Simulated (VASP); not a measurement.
# GaP in VASP: further runs, part 2 of 2

VASP 6.6.1. The steps go on from the part before.

### 3 Single point, PBE+D3(BJ) (layers slid over each other)

File INCAR:

```
SYSTEM = GaP
PREC = Accurate ; ENCUT = 400
EDIFF = 1E-6 ; ISMEAR = 0
SIGMA = 0.05 ; LREAL = .FALSE.
LASPH = .TRUE. ; NELM = 120
ALGO = Normal ; ISIF = 2
LWAVE = .FALSE. ; LCHARG = .TRUE.
LDIPOL = .TRUE. ; IDIPOL = 3
DIPOL = 0.5 0.5 0.381 ; GGA = PE
IVDW = 12 ; LELF = .TRUE.
LVHAR = .TRUE. ; LVACPOTAV = .TRUE.
NBANDS = 26 ; GGA_COMPAT = .FALSE.
NELMDL = -8
```

File KPOINTS:

```
regular mesh
0
G
  9 9 1
  0 0 0
```

File POSCAR:

```
GaP
1.0
    3.8812079030      0.0000000000      0.0000000000
   -1.9406039515      3.3612246414      0.0000000000
    0.0000000000      0.0000000000     18.2936108563
Ga P
2 2
Direct
    0.3333333333      0.6666666667      0.2676784516
    0.6666666667      0.3333333333      0.5167711793
    0.6666666667      0.3333333333      0.2459875218
    1.0000000000      0.0000000000      0.4950802496
```

Potentials or basis: VASP PAW PBE potentials, release 64 (Ga_d, P).

On the command line:

```bash
$ cat potpaw_PBE.64/Ga_d/POTCAR potpaw_PBE.64/P/POTCAR > POTCAR
$ mpirun -np 1 vasp_std > vasp.out
```

Run time: 90 s. Hardware: 1 thread of AMD EPYC 7R43 (Zen 3), shared host; peak memory 0.28 GiB.

Results (log left out):

| Item | Value |
| --- | --- |
| Free energy | -17.1899 eV |
| Largest force | 0.075 eV/Å |
| Band gap on the k mesh | 1.09 eV (least direct gap 1.49 eV) |
| Dispersion energy per atom | -0.163 eV |

Forces in eV/Å, atoms in the order of the input:
```
Ga   0.000  0.000  0.075
Ga   0.000  0.000 -0.047
P    0.000  0.000  0.036
P    0.000  0.000 -0.064
```

Levels at points of the mesh, in eV from the valence-band top:
```
           k point  band 15  band 16  band 17  band 18  band 19  band 20  band 21  band 22
(0.00, 0.00, 0.00)    -1.11    -1.11    -0.40    -0.40     1.09     1.80     3.11     4.20
```

Caveat: the cell differs from its parent crystal (layers slid over each other).

### 4 Single point, PBE+D3(BJ) (layers slid over each other)

File INCAR:

```
SYSTEM = GaP
PREC = Accurate
ENCUT = 400
EDIFF = 1E-6
ISMEAR = 0
SIGMA = 0.05
LREAL = .FALSE.
LASPH = .TRUE.
NELM = 120
ALGO = Normal
ISIF = 2
LWAVE = .FALSE.
LCHARG = .TRUE.
LDIPOL = .TRUE.
IDIPOL = 3
DIPOL = 0.5 0.5 0.409
GGA = PE
IVDW = 12
LELF = .TRUE.
LVHAR = .TRUE.
LVACPOTAV = .TRUE.
NBANDS = 26
GGA_COMPAT = .FALSE.
NELMDL = -8
```

KPOINTS is that of step 3.

File POSCAR:

```
GaP
1.0
    3.8812079030      0.0000000000      0.0000000000
   -1.9406039515      3.3612246414      0.0000000000
    0.0000000000      0.0000000000     18.2936108563
Ga P
2 2
Direct
    0.3333333333      0.6666666667      0.2676784516
    0.6666666667      0.3333333333      0.5714350731
    0.6666666667      0.3333333333      0.2459875218
    1.0000000000      0.0000000000      0.5497441433
```

On the command line:

```bash
$ cat potpaw_PBE.64/Ga_d/POTCAR potpaw_PBE.64/P/POTCAR > POTCAR
$ mpirun -np 1 vasp_std > vasp.out
```

Run time: 88 s. Hardware: 1 thread of AMD EPYC 7R43 (Zen 3), shared host; peak memory 0.27 GiB.

Results (log left out):

```
Free energy                : -17.1096 eV
Largest force              : 0.035 eV/Å
Band gap on the k mesh     : 0.99 eV (least direct gap 1.41 eV)
Dispersion energy per atom : -0.146 eV
```

Forces in eV/Å, atoms in the order of the input:
```
Ga   0.000  0.000  0.035
Ga   0.000  0.000 -0.021
P    0.000  0.000  0.017
P    0.000  0.000 -0.032
```

Levels at points of the mesh, in eV from the valence-band top:
```tsv
k point	band 16	band 17	band 18	band 19	band 20	band 21
(0.00, 0.00, 0.00)	-1.20	-0.42	-0.42	0.99	1.77	2.98
```

Caveat: the cell differs from its parent crystal (layers slid over each other).

### 5 Single point, PBE+D3(BJ) (layers slid over each other)

File INCAR:

```
  PREC = Accurate
  ENCUT = 400
  EDIFF = 1E-6
  ISMEAR = 0
  SIGMA = 0.05
  LREAL = False
  LASPH = True
  NELM = 120
  ALGO = Normal
  ISIF = 2
  LWAVE = False
  LCHARG = False
  LDIPOL = True
  IDIPOL = 3
  DIPOL = 0.5 0.5 0.367
  GGA = PE
  IVDW = 12
  NBANDS = 26
  GGA_COMPAT = False
  NELMDL = -8
```

File KPOINTS:

```
regular mesh
0
Gamma
  9 9 1
```

File POSCAR:

```
GaP
1.0
    3.8812079030      0.0000000000      0.0000000000
   -1.9406039515      3.3612246414      0.0000000000
    0.0000000000      0.0000000000     18.2936108563
Ga P
2 2
Direct
    0.3333333333      0.6666666667      0.2676784516
    0.3333333333      0.6666666667      0.4877993156
    0.6666666667      0.3333333333      0.2459875218
    0.6666666667      0.3333333333      0.4661083859
```

On the command line:

```bash
$ cat potpaw_PBE.64/Ga_d/POTCAR potpaw_PBE.64/P/POTCAR > POTCAR
$ mpirun -np 1 vasp_std > vasp.out
```

Run time: 1.8 min. Hardware: 1 thread of AMD EPYC 7R43 (Zen 3), shared host; peak memory 0.25 GiB.

The run converged. Its results:

```
Free energy                : -17.1412 eV
Largest force              : 0.105 eV/Å
Band gap on the k mesh     : 0.76 eV (least direct gap 0.85 eV)
Dispersion energy per atom : -0.178 eV
```

Forces in eV/Å, atoms in the order of the input:
```
Ga   0.000  0.000 -0.033
Ga   0.000  0.000  0.089
P    0.000  0.000 -0.105
P    0.000  0.000  0.050
```

Levels at points of the mesh, in eV from the valence-band top:
```csv
k point,band 16,band 17,band 18,band 19,band 20,band 21
"(0.00, 0.00, 0.00)",-1.41,-0.62,-0.62,0.76,1.61,2.91
```

Caveat: the cell differs from its parent crystal (layers slid over each other).

### 6 Single point, PBE+D3(BJ) (layers slid over each other)

File INCAR:

```
SYSTEM = GaP
PREC     = Accurate       ! precision mode
ENCUT    = 400            ! plane-wave cutoff, eV
EDIFF    = 1E-6           ! SCF threshold, eV
ISMEAR   = 0              ! smearing method
SIGMA    = 0.05           ! smearing width, eV
LREAL    = .FALSE.        ! projectors in reciprocal space
LASPH    = .TRUE.         ! aspherical terms in the spheres
NELM     = 120            ! most SCF steps
ALGO     = Normal         ! electronic algorithm
ISIF     = 2              ! what is computed and relaxed
LWAVE    = .FALSE.        ! write WAVECAR
LCHARG   = .TRUE.         ! write CHGCAR
LDIPOL   = .TRUE.       
IDIPOL   = 3            
DIPOL    = 0.5 0.5 0.381
GGA      = PE             ! functional
IVDW     = 12             ! dispersion correction
LELF     = .TRUE.         ! ELF
LVHAR    = .TRUE.       
LVACPOTAV= .TRUE.       
NBANDS   = 26             ! bands
GGA_COMPAT= .FALSE.      
NELMDL   = -8
```

File KPOINTS:

```
Automatic mesh
0
G
  9 9 1
  0 0 0
```

File POSCAR:

```
GaP
1.0
    3.8812079030      0.0000000000      0.0000000000
   -1.9406039515      3.3612246414      0.0000000000
    0.0000000000      0.0000000000     18.2936108563
Ga P
2 2
Direct
    0.3333333333      0.6666666667      0.2676784516
    0.3333333333      0.6666666667      0.5167711793
    0.6666666667      0.3333333333      0.2459875218
    0.6666666667      0.3333333333      0.4950802496
```

Potentials or basis: VASP PAW PBE potentials, release 64 (Ga_d, P).

On the command line:

```bash
$ cat potpaw_PBE.64/Ga_d/POTCAR potpaw_PBE.64/P/POTCAR > POTCAR
$ mpirun -np 1 vasp_std > vasp.out
```

OUTCAR:

```text
SYSTEM = GaP
   PREC = Accurate
   ENCUT = 400
   EDIFF = 1E-6
   ISMEAR = 0
   LREAL = .FALSE.
   LASPH = .TRUE.
   NELM = 120
   ISIF = 2
   GGA = PE
   IVDW = 12
   NELMDL = -8
 IVDW          = 12

 ion  position               nearest neighbor table
   1  0.333  0.667  0.268-   3 2.28   3 2.28   3 2.28
   2  0.333  0.667  0.517-   4 2.28   4 2.28   4 2.28
   3  0.667  0.333  0.246-   1 2.28   1 2.28   1 2.28
   4  0.667  0.333  0.495-   2 2.28   2 2.28   2 2.28

[... 540 lines left out ...]
  Direction    XX          YY          ZZ          XY          YZ          ZX
  --------------------------------------------------------------------------------------
  -------------------------------------------------------------------------------------
  Total      -0.33960    -0.33960    -0.25499    -0.00000     0.00000     0.00000
  in kB      -2.27992    -2.27992    -1.71187    -0.00000     0.00000     0.00000
  external pressure =       -2.09 kB  Pullay stress =        0.00 kB

 VOLUME and BASIS-vectors are now :
 -----------------------------------------------------------------------------
  energy-cutoff  :      400.00
  volume of cell :      238.65
      direct lattice vectors                 reciprocal lattice vectors
     3.881207903  0.000000000  0.000000000     0.257651748  0.148755306  0.000000000
    -1.940603951  3.361224641  0.000000000     0.000000000  0.297510612  0.000000000
     0.000000000  0.000000000 18.293610856     0.000000000  0.000000000  0.054663894

 POSITION                                       TOTAL-FORCE (eV/Angst)
 -----------------------------------------------------------------------------------
     -0.00000      2.24082      4.89681         0.000000     -0.000000      0.033582
     -0.00000      2.24082      9.45361         0.000000     -0.000000      0.002126
      1.94060      1.12041      4.50000        -0.000000      0.000000     -0.000140
      1.94060      1.12041      9.05681        -0.000000      0.000000     -0.035568
 -----------------------------------------------------------------------------------
    total drift:                               -0.000005      0.000001     -0.000681

  FREE ENERGIE OF THE ION-ELECTRON SYSTEM (eV)
  ---------------------------------------------------
  free  energy   TOTEN  =       -17.1572435455 eV

  energy  without entropy=      -17.1572435455  energy(sigma->0) =      -17.15724355

 vacuum level on the upper side and lower side of the slab         2.476         4.051
```

It took 1.7 min on 1 thread of AMD EPYC 7R43 (Zen 3), shared host; peak memory 0.27 GiB.

What came out:

| Property | Result |
| --- | --- |
| Free energy | -17.1572 eV |
| Largest force | 0.036 eV/Å |
| Band gap on the k mesh | 0.91 eV (least direct gap 1.20 eV) |
| Dispersion energy per atom | -0.163 eV |

Forces on the atoms (eV/Å):
```
Ga   0.000  0.000  0.034
Ga   0.000  0.000  0.002
P    0.000  0.000  0.000
P    0.000  0.000 -0.036
```

Caveat: the cell differs from its parent crystal (layers slid over each other).

### 7 The runs side by side

| cell | gap on the mesh (eV) | largest force (eV/Å) |
| --- | --- | --- |
| as given, atomic positions A | 1.26 | 0.09 |
| as given, atomic positions B | 1.09 | 0.07 |
| as given, atomic positions C | 0.99 | 0.04 |
| as given, atomic positions D | 0.76 | 0.11 |
| as given, atomic positions E | 0.91 | 0.04 |

Alike in all rows: task single point; level PBE+D3(BJ); potentials or basis VASP PAW PBE potentials, release 64 (Ga_d, P); no spin polarisation; k mesh 9 × 9 × 1; cutoff (eV) 400; smearing gaussian 0.05 eV.

Total energies depend on the potentials used, so only differences within one code and one set of settings carry meaning.
